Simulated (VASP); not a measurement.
# N (P2_13) in VASP: electric field gradients with PBE

Aim: the electric field gradients of N with PBE.

Program: VASP 6.6.1. These are calculated values, not measurements. Logs are shortened: lines on timing, memory, paths and dates and some standing lists are left out, and cuts for length are marked.

**1. The cell of the first run**

Symmetry: P2_13, No. 198, cubic system. The conventional cell has a = 5.649 Å, b = 5.649 Å, c = 5.649 Å, α = 90.00°, β = 90.00°, γ = 90.00°. Within 5.0 Å of N (site symmetry 3) lie 12 N at 3.78 to 4.25 Å.

**2. Electric field gradients, PBE**

INCAR reads:

```
SYSTEM = N
ALGO = Normal
EDIFF = 1E-8
ENCUT = 520
GGA = PE
GGA_COMPAT = .FALSE.
ISIF = 2
ISMEAR = -1
LASPH = .TRUE.
LCHARG = .FALSE.
LEFG = .TRUE.
LREAL = .FALSE.
LWAVE = .FALSE.
NBANDS = 18
NELM = 120
PREC = Accurate
SIGMA = 0.01
```

KPOINTS reads:

```
k-points
0
G
  4 4 4
  0 0 0
```

POSCAR reads:

```
N
1.0
    5.6490000000      0.0000000000      0.0000000000
    0.0000000000      5.6490000000      0.0000000000
    0.0000000000      0.0000000000      5.6490000000
N
4
Direct
    0.0300000000      0.0300000000      0.0300000000
    0.4700000000      0.9700000000      0.5300000000
    0.5300000000      0.4700000000      0.9700000000
    0.9700000000      0.5300000000      0.4700000000
```

Potentials or basis: VASP PAW PBE potentials, release 64 (N).

Started as:

```bash
$ cat potpaw_PBE.64/N/POTCAR > POTCAR
$ mpirun -np 1 vasp_std > vasp.out
```

OUTCAR:

```text
SYSTEM = N
   EDIFF = 1E-8
   ENCUT = 520
   GGA = PE
   ISIF = 2
   ISMEAR = -1
   LASPH = .TRUE.
   LREAL = .FALSE.
   NELM = 120
   PREC = Accurate

 ion  position               nearest neighbor table
   1  0.030  0.030  0.030-
   2  0.470  0.970  0.530-
   3  0.530  0.470  0.970-
   4  0.970  0.530  0.470-

  LATTYP: Found a simple cubic cell.
 ALAT       =     5.6490000000

  Lattice vectors:

 A1 = (   5.6490000000,   0.0000000000,   0.0000000000)
 A2 = (   0.0000000000,   5.6490000000,   0.0000000000)
 A3 = (   0.0000000000,   0.0000000000,   5.6490000000)

Analysis of symmetry for initial positions (statically):
=====================================================================
 Subroutine PRICEL returns:
 Original cell was already a primitive cell.

 Routine SETGRP: Setting up the symmetry group for a
 simple cubic supercell.

 Subroutine GETGRP returns: Found 12 space group operations
 (whereof  3 operations were pure point group operations)
 out of a pool of 48 trial point group operations.

The static configuration has the point symmetry C_3 .
 The point group associated with its full space group is T   .

Analysis of symmetry for dynamics (positions and initial velocities):
=====================================================================
 Subroutine PRICEL returns:
 Original cell was already a primitive cell.

 Routine SETGRP: Setting up the symmetry group for a
 simple cubic supercell.

 Subroutine GETGRP returns: Found 12 space group operations
 (whereof  3 operations were pure point group operations)
 out of a pool of 48 trial point group operations.

The dynamic configuration has the point symmetry C_3 .
 The point group associated with its full space group is T   .

 Subroutine INISYM returns: Found 12 space group operations
 (whereof  3 operations are pure point group operations),
 and found     1 'primitive' translations

----------------------------------------------------------------------------------------

[... 123 lines left out ...]
  ext. energy  EPLUGINS =         0.00000000
  ---------------------------------------------------
  free energy    TOTEN  =        -2.53464735 eV

  energy without entropy =       -2.52290774  energy(sigma->0) =       -2.52877754

 E-fermi :  -5.4708     XC(G=0):  -5.0776

 val. band max:       -5.4713637604   @ k =   0.2500   0.2500   0.0000
 cond. band min:      -5.4677376064   @ k =   0.0000   0.0000   0.0000
 fundamental gap:      0.0036261541
 Fermi energy:        -5.4708364923

 k-point     1 :       0.0000    0.0000    0.0000
  band No.  band energies     occupation
      1     -17.2171      2.00000
      2     -17.0220      2.00000
      3     -17.0220      2.00000
      4     -17.0220      2.00000
      5      -5.9422      2.00000
      6      -5.9422      2.00000
[... 208 lines left out ...]
      5      -6.0291      2.00000
      6      -6.0291      2.00000
[... 10 lines left out ...]
     17       4.2185      0.00000
     18       4.2185      0.00000

------------------------ aborting loop because EDIFF is reached ----------------------------------------

  FORCE on cell =-STRESS in cart. coord.  units (eV):
  Direction    XX          YY          ZZ          XY          YZ          ZX
  --------------------------------------------------------------------------------------
  -------------------------------------------------------------------------------------
  Total       -4.4984109     -4.4984109     -4.4984109     -0.0000000     -0.0000000     -0.0000000
  in kB      -39.9811222    -39.9811222    -39.9811222     -0.0000000     -0.0000000     -0.0000000
  external PRESSURE =     -39.9811222 kB  Pullay stress =       0.0000000 kB

 VOLUME and BASIS-vectors are now :
 -----------------------------------------------------------------------------
  energy-cutoff  :      520.00
  volume of cell :      180.27
      direct lattice vectors                 reciprocal lattice vectors
     5.649000000  0.000000000  0.000000000     0.177022482  0.000000000  0.000000000
     0.000000000  5.649000000  0.000000000     0.000000000  0.177022482  0.000000000
     0.000000000  0.000000000  5.649000000     0.000000000  0.000000000  0.177022482

 POSITION                                       TOTAL-FORCE (eV/Angst)
 -----------------------------------------------------------------------------------
      0.16947      0.16947      0.16947         0.221730      0.221730      0.221730
      2.65503      5.47953      2.99397        -0.221730     -0.221730      0.221730
      2.99397      2.65503      5.47953         0.221730     -0.221730     -0.221730
      5.47953      2.99397      2.65503        -0.221730      0.221730     -0.221730
 -----------------------------------------------------------------------------------
    total drift:                                0.000000      0.000000      0.000000

  FREE ENERGIE OF THE ION-ELECTRON SYSTEM (eV)
  ---------------------------------------------------
  free  energy   TOTEN  =        -2.5346473469 eV

  energy  without entropy=       -2.5229077392  energy(sigma->0) =       -2.52877754

 Electric field gradients (V/A^2)
---------------------------------------------------------------------
 ion       V_xx      V_yy      V_zz      V_xy      V_xz      V_yz
---------------------------------------------------------------------
   1       0.000     0.000     0.000    -3.392    -3.392    -3.392
   2       0.000     0.000     0.000    -3.392     3.392     3.392
   3       0.000     0.000     0.000     3.392     3.392    -3.392
   4       0.000     0.000     0.000     3.392    -3.392     3.392
---------------------------------------------------------------------

 Electric field gradients after diagonalization (V/A^2)
 (convention: |V_zz| > |V_xx| > |V_yy|)
----------------------------------------------------------------------
 ion       V_xx      V_yy      V_zz     asymmetry (V_yy - V_xx)/ V_zz
----------------------------------------------------------------------
   1       3.392     3.392    -6.785       0.000
   2       3.392     3.392    -6.785       0.000
   3       3.392     3.392    -6.785       0.000
   4       3.392     3.392    -6.785       0.000
----------------------------------------------------------------------

           NMR quadrupolar parameters

 Cq : quadrupolar parameter    Cq=e*Q*V_zz/h
 eta: asymmetry parameters     (V_yy - V_xx)/ V_zz
 Q  : nuclear electric quadrupole moment in mb (millibarn)
----------------------------------------------------------------------
 ion       Cq(MHz)       eta       Q (mb)
----------------------------------------------------------------------
   1      -0.016       0.000       1.000
   2      -0.016       0.000       1.000
   3      -0.016       0.000       1.000
   4      -0.016       0.000       1.000
----------------------------------------------------------------------
```

OSZICAR:

```text
N       E                     dE             d eps       ncg     rms          rms(c)
DAV:   1     0.976096317045E+02    0.97610E+02   -0.72073E+03   396   0.834E+02
DAV:   2     0.630414108875E+01   -0.91305E+02   -0.90055E+02   610   0.167E+02
DAV:   3    -0.234825744998E+01   -0.86524E+01   -0.82451E+01   430   0.529E+01
DAV:   4    -0.260974531638E+01   -0.26149E+00   -0.25759E+00   422   0.954E+00
DAV:   5    -0.261741994049E+01   -0.76746E-02   -0.76666E-02   482   0.154E+00    0.161E+00
DAV:   6    -0.253672626200E+01    0.80694E-01   -0.23894E-01   414   0.222E+00    0.442E-01
DAV:   7    -0.253282211338E+01    0.39041E-02   -0.24904E-02   542   0.731E-01    0.261E-01
DAV:   8    -0.253353761619E+01   -0.71550E-03   -0.11156E-03   466   0.172E-01    0.144E-01
DAV:   9    -0.253461191187E+01   -0.10743E-02   -0.82204E-04   412   0.218E-01    0.197E-02
DAV:  10    -0.253463137668E+01   -0.19465E-04   -0.12494E-05   526   0.211E-02    0.104E-02
DAV:  11    -0.253464704693E+01   -0.15670E-04   -0.14342E-05   412   0.269E-02    0.124E-03
DAV:  12    -0.253464715923E+01   -0.11229E-06   -0.40128E-07   512   0.360E-03    0.888E-04
DAV:  13    -0.253464729141E+01   -0.13218E-06   -0.96209E-08   428   0.187E-03    0.376E-04
DAV:  14    -0.253464731495E+01   -0.23545E-07   -0.19510E-08   264   0.862E-04    0.168E-04
DAV:  15    -0.253464734955E+01   -0.34597E-07   -0.23636E-09   236   0.449E-04    0.602E-05
DAV:  16    -0.253464734693E+01    0.26253E-08   -0.36894E-10   218   0.107E-04
   1 F= -.25346473E+01 E0= -.25287775E+01  d E =-.117396E-01
```

stdout:

```text
POSCAR found type information on POSCAR N
 POSCAR found :  1 types and       4 ions
 scaLAPACK will be used
 LDA part: xc-table for (Slater+PW92), standard interpolation
 POSCAR, INCAR and KPOINTS ok, starting setup
 FFT: planning ... GRIDC
 FFT: planning ... GRID_SOFT
 FFT: planning ... GRID
 WAVECAR not read
 entering main loop
ion   1

ion   2

ion   3

ion   4
```

It took 30 s on 1 thread of Intel Xeon Platinum 8259CL at 2.50GHz (Skylake/Cascade Lake), shared host; peak memory 0.25 GiB.

What came out:

- Free energy: -2.5346 eV
- Pressure: -4.0 GPa
- Largest force: 0.384 eV/Å
- Band gap on the k mesh: zero (bands 10 and 11 overlap by 0.16 eV)
- Largest electric field gradient by atom: N -6.8 V/Å²

Forces in eV/Å, atoms in the order of the input:
```
N    0.222  0.222  0.222
N   -0.222 -0.222  0.222
N    0.222 -0.222 -0.222
N   -0.222  0.222 -0.222
```

Electric field gradients, principal values (V/Å²):
| atom | least | middle | greatest (by size) |
| --- | --- | --- | --- |
| 1 N | 3.392 | 3.392 | -6.785 |
| 2 N | 3.392 | 3.392 | -6.785 |
| 3 N | 3.392 | 3.392 | -6.785 |
| 4 N | 3.392 | 3.392 | -6.785 |

Caveat: the cell stands under tension; the nearest neighbours stand farther apart than a usual bond; without QUAD_EFG the Cq values of the log hold for a quadrupole moment of 1 mb, not for the nuclei.
